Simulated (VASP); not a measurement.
# Fe (Im-3m) in VASP: further runs

Fe is run at these levels: PBEsol; tasks: relaxation of cell and atoms.

All numbers are computed with VASP 6.6.1; they aren't measurements. Logs are shortened: lines on timing, memory, paths and dates and some standing lists are left out, and cuts for length are marked.

## (1) The cell of the first run

Symmetry: Im-3m, No. 229, cubic system. The conventional cell has a = 2.741 Å, b = 2.741 Å, c = 2.741 Å, α = 90.00°, β = 90.00°, γ = 90.00°. Fe (site symmetry m-3m) has 14 Fe at 2.37 to 2.74 Å within 3.1 Å.

## (2) Relaxation of cell and atoms, PBEsol, collinear spin, ferromagnetic start, target pressure 12.5 GPa, at which the enthalpy is minimised

The input, INCAR:

```
SYSTEM = Fe
PREC = Accurate
ENCUT = 600
EDIFF = 1E-7
ISMEAR = 0
SIGMA = 0.1
LREAL = .FALSE.
LASPH = .TRUE.
NELM = 200
ALGO = Normal
ISIF = 3
LWAVE = .FALSE.
LCHARG = .FALSE.
ISPIN = 2
MAGMOM = 2.24
LORBIT = 11
LMAXMIX = 4
GGA = PS
IBRION = 2
NSW = 70
EDIFFG = -0.004
PSTRESS = 125.0
GGA_COMPAT = .FALSE.
NELMIN = 4
```

The input, KPOINTS:

```
Automatic mesh
0
G
  22 22 22
  0 0 0
```

The input, POSCAR:

```
Fe
1.0
   -1.3706695938      1.3706695938      1.3706695938
    1.3706695938     -1.3706695938      1.3706695938
    1.3706695938      1.3706695938     -1.3706695938
Fe
1
Direct
    0.0000000000      0.0000000000      0.0000000000
```

Potentials or basis: VASP PAW PBE potentials, release 64 (Fe).

Command:

```console
> cat potpaw_PBE.64/Fe/POTCAR > POTCAR
> mpirun -np 1 vasp_std > vasp.out
```

OUTCAR:

```text
SYSTEM = Fe
   PREC = Accurate
   ENCUT = 600
   EDIFF = 1E-7
   ISMEAR = 0
   LREAL = .FALSE.
   LASPH = .TRUE.
   NELM = 200
   ISIF = 3
   ISPIN = 2
   LORBIT = 11
   GGA = PS
   IBRION = 2
   NSW = 70
   EDIFFG = -0.004
   PSTRESS = 125.0
   NELMIN = 4

 ion  position               nearest neighbor table
   1  0.000  0.000  0.000-

  LATTYP: Found a body centered cubic cell.
 ALAT       =     2.7413391876

  Lattice vectors:

 A1 = (  -1.3706695938,   1.3706695938,   1.3706695938)
 A2 = (   1.3706695938,  -1.3706695938,   1.3706695938)
 A3 = (   1.3706695938,   1.3706695938,  -1.3706695938)

Analysis of symmetry for initial positions (statically):
=====================================================================
 Subroutine PRICEL returns:
 Original cell was already a primitive cell.

 Routine SETGRP: Setting up the symmetry group for a
 body centered cubic supercell.

 Subroutine GETGRP returns: Found 48 space group operations
 (whereof 48 operations were pure point group operations)
 out of a pool of 48 trial point group operations.

The static configuration has the point symmetry O_h .

Analysis of symmetry for dynamics (positions and initial velocities):
=====================================================================
 Subroutine PRICEL returns:
 Original cell was already a primitive cell.

 Routine SETGRP: Setting up the symmetry group for a
 body centered cubic supercell.

 Subroutine GETGRP returns: Found 48 space group operations
 (whereof 48 operations were pure point group operations)
 out of a pool of 48 trial point group operations.

The dynamic configuration has the point symmetry O_h .

Analysis of structural, dynamic, and magnetic symmetry:
=====================================================================
 Subroutine PRICEL returns:
 Original cell was already a primitive cell.

 Routine SETGRP: Setting up the symmetry group for a
 body centered cubic supercell.

 Subroutine GETGRP returns: Found 48 space group operations
 (whereof 48 operations were pure point group operations)
 out of a pool of 48 trial point group operations.

The overall configuration has the point symmetry O_h .

 Subroutine INISYM returns: Found 48 space group operations
 (whereof 48 operations are pure point group operations),
 and found     1 'primitive' translations

----------------------------------------------------------------------------------------

                                     Primitive cell

[... 102 lines left out ...]
   EFERMI =   0.00;   METHOD = LEGACY
   ISMEAR =     0;   SIGMA  =   0.10  broadening in eV -4-tet -1-fermi 0-gaus
   EFERMI_NEDOS =   21; number of points for ismear=-14 and -15
   IALGO  =     38    algorithm
   IMIX   =      4    mixing-type and parameters
     AMIX     =   0.40;   BMIX     =  1.00
     AMIX_MAG =   1.60;   BMIX_MAG =  1.00
  volume/ion in A,a.u.               =      10.30        69.51
  Fermi-wavevector in a.u.,A,eV,Ry     =   1.504823  2.843703 30.810283  2.264492
  Thomas-Fermi vector in A             =   2.615752
   LORBIT       =     11    0 simple, 1 ext, 2 COOP (PROOUT), +10 PAW based schemes
   GGA     = PS    functional components
   LHFCALC =     F    Hartree Fock is set to
   AEXX    =    0.0000 exact exchange contribution
   IVDW    =     0    specifies the selected vdW correction
   LEPSILON=     F    determine dielectric tensor
   LRPA    =     F    only Hartree local field effects (RPA)
 conjugate gradient relaxation of ions
 spin polarized calculation
 Gauss-broadening in eV      SIGMA  =   0.10
  energy-cutoff  :      600.00
  volume of cell :       10.30
 maximum number of plane-waves:       370
   NGX =  9   NGY =  9   NGZ =  9

--------------------------------------- Ionic step        1  -------------------------------------------

 number of electron       7.9999996 magnetization       2.0294807

 Free energy of the ion-electron system (eV)
  ---------------------------------------------------
  ext. energy  EPLUGINS =         0.00000000
  ---------------------------------------------------
  free energy    TOTEN  =        -8.89965830 eV

  energy without entropy =       -8.89364101  energy(sigma->0) =       -8.89664965

------------------------ aborting loop because EDIFF is reached ----------------------------------------

  FORCE on cell =-STRESS in cart. coord.  units (eV):
  Direction    XX          YY          ZZ          XY          YZ          ZX
  --------------------------------------------------------------------------------------
  -------------------------------------------------------------------------------------
  Total        0.7937082      0.7937082      0.7937082      0.0000000      0.0000000     -0.0000000
  in kB      123.4562671    123.4562671    123.4562671      0.0000000      0.0000000     -0.0000000
  external PRESSURE =      -1.5437329 kB  Pullay stress =     125.0000000 kB
[... 61 lines left out ...]
--------------------------------------- Ionic step        3  -------------------------------------------

 number of electron       7.9999997 magnetization       2.0276571

 Free energy of the ion-electron system (eV)
  ---------------------------------------------------
  ext. energy  EPLUGINS =         0.00000000
  ---------------------------------------------------
  free energy    TOTEN  =        -8.89911726 eV

  energy without entropy =       -8.89310378  energy(sigma->0) =       -8.89611052

 E-fermi :   6.7918     XC(G=0): -13.8494

 val. band max:        6.7907273534   @ k =  -0.3636   0.4545   0.2273
 cond. band min:       6.7931023771   @ k =   0.2273   0.1364  -0.0000
 fundamental gap:      0.0023750238
 Fermi energy:         6.7917718897

 spin component 1

 k-point     1 :       0.0000    0.0000    0.0000
  band No.  band energies     occupation
      1      -2.3816      1.00000
      2       4.2363      1.00000
      3       4.2363      1.00000
      4       4.2363      1.00000
      5       5.7109      1.00000
      6       5.7109      1.00000
      7      32.6295      0.00000
      8      32.6295      0.00000
      9      32.6295      0.00000
[... 265 lines left out ...]
 k-point    24 :       0.1364    0.0909    0.0000
  band No.  band energies     occupation
      1      -0.7409      1.00000
      2       3.8473      1.00000
      3       3.9624      1.00000
      4       5.2555      1.00000
      5       5.3977      1.00000
      6       5.8153      1.00000
      7      26.8149      0.00000
      8      28.6087      0.00000
      9      33.0170      0.00000

 [... further k-points ...]

 spin component 2

 k-point     1 :       0.0000    0.0000    0.0000
  band No.  band energies     occupation
      1      -2.1033      1.00000
      2       5.9903      1.00000
      3       5.9903      1.00000
      4       5.9903      1.00000
      5       8.2162      0.00000
      6       8.2163      0.00000
      7      32.5838      0.00000
      8      32.5838      0.00000
      9      32.5838      0.00000
[... 308 lines left out ...]
  energy  without entropy=       -8.8931037796  energy(sigma->0) =       -8.89611052

  enthalpy is  TOTEN    =        -8.0960288219 eV   P V=        0.8030884396

 reached required accuracy - stopping structural energy minimisation

 total charge

# of ion       s       p       d       tot
------------------------------------------
    1        0.535   0.640   6.325   7.500

 magnetization (x)

# of ion       s       p       d       tot
------------------------------------------
    1       -0.012  -0.049   2.062   2.001
```

OSZICAR:

```text
N       E                     dE             d eps       ncg     rms          rms(c)
DAV:   1     0.172886139688E+02    0.17289E+02   -0.45410E+03 12152   0.124E+03
DAV:   2    -0.974141474520E+01   -0.27030E+02   -0.25700E+02 11938   0.141E+02
[... 22 lines left out ...]
DAV:   1    -0.889916057026E+01   -0.65734E-03   -0.98205E-04 12288   0.573E-01    0.643E-02
DAV:   2    -0.889912129778E+01    0.39272E-04   -0.38933E-04 12427   0.307E-01    0.496E-02
DAV:   3    -0.889911827963E+01    0.30182E-05   -0.18163E-05 12642   0.714E-02    0.210E-02
DAV:   4    -0.889911776093E+01    0.51870E-06   -0.18824E-07 10425   0.716E-03    0.412E-03
DAV:   5    -0.889911723189E+01    0.52904E-06   -0.51545E-07 12021   0.687E-03    0.791E-04
DAV:   6    -0.889911726142E+01   -0.29527E-07   -0.63242E-09  5938   0.121E-03
   3 F= -.80960288E+01 E0= -.80930221E+01  d E =-.351947E-05  mag=     2.0276
```

CONTCAR:

```text
Fe
   1.00000000000000
    -1.3703599288164383    1.3703599288164383    1.3703599288164383
     1.3703599288164383   -1.3703599288164383    1.3703599288164383
     1.3703599288164383    1.3703599288164383   -1.3703599288164383
  Fe
     1
Direct
     0.0000000000000000    0.0000000000000000    0.0000000000000000

  0.00000000E+00  0.00000000E+00  0.00000000E+00
```

It took 2.5 min on 1 thread of Oxide Virtual Turin-like, shared host; peak memory 0.16 GiB.

Results:

| Property | Result |
| --- | --- |
| Free energy | -8.8991 eV |
| Relaxed volume | 10.29 Å³/atom |
| Relaxed cell | a = 2.374 Å, b = 2.374 Å, c = 2.374 Å, α = 109.47°, β = 109.47°, γ = 109.47° |
| Space group after relaxing (to 0.1 Å) | Im-3m (No. 229) |
| Energy change on relaxing (the run minimises the enthalpy) | +0.5 meV/atom |
| Ionic steps | 3 |
| Pressure after relaxing | 12.5 GPa |
| Band gap on the k mesh | zero (filled and empty bands overlap) |
| Net moment | 2.03 μB per cell |
| Site moments | Fe +2.00 μB |
| Valence electrons inside the program's atomic spheres | Fe 7.50 |

The path:
| step | energy change (eV) | largest force (eV/Å) | pressure (GPa) | volume (Å³) |
| --- | --- | --- | --- | --- |
| 1 | 0.0000 | 0.0000 | 12.35 | 10.30 |
| 2 | 0.0012 | 0.0000 | 12.70 | 10.29 |
| 3 | 0.0005 | 0.0000 | 12.52 | 10.29 |

Final structure:
```
Fe
1.0
    -1.37036    1.37036    1.37036
     1.37036   -1.37036    1.37036
     1.37036    1.37036   -1.37036
Fe
1
Direct
  0.00000 0.00000 0.00000
```

Levels at points of the mesh, in eV from the Fermi level:
Spin up:
```tsv
k point	band 3	band 4	band 5	band 6	band 7	band 8
(0.00, 0.00, 0.00)	-2.56	-2.56	-1.08	-1.08	25.84	25.84
(0.50, 0.00, 0.00)	-1.01	-0.85	0.36	0.59	8.22	19.07
(0.50, 0.50, 0.50)	0.27	0.27	0.27	10.52	10.52	10.52
```
Spin down:
```
           k point  band 1  band 2  band 3  band 4  band 5  band 6  band 7
(0.00, 0.00, 0.00)   -8.90   -0.80   -0.80   -0.80    1.42    1.42   25.79
(0.50, 0.00, 0.00)   -4.36   -2.26    0.61    1.30    1.73    2.64    9.54
(0.50, 0.50, 0.50)   -3.86   -3.86    2.29    2.29    2.29   10.88   10.88
```

Caveat: the cell is relaxed towards a set pressure, so the run minimises the enthalpy, not the energy; the PAW data sets were made with another functional, which shifts forces and pressure a little.

(Part 1 of 2 ends here.)
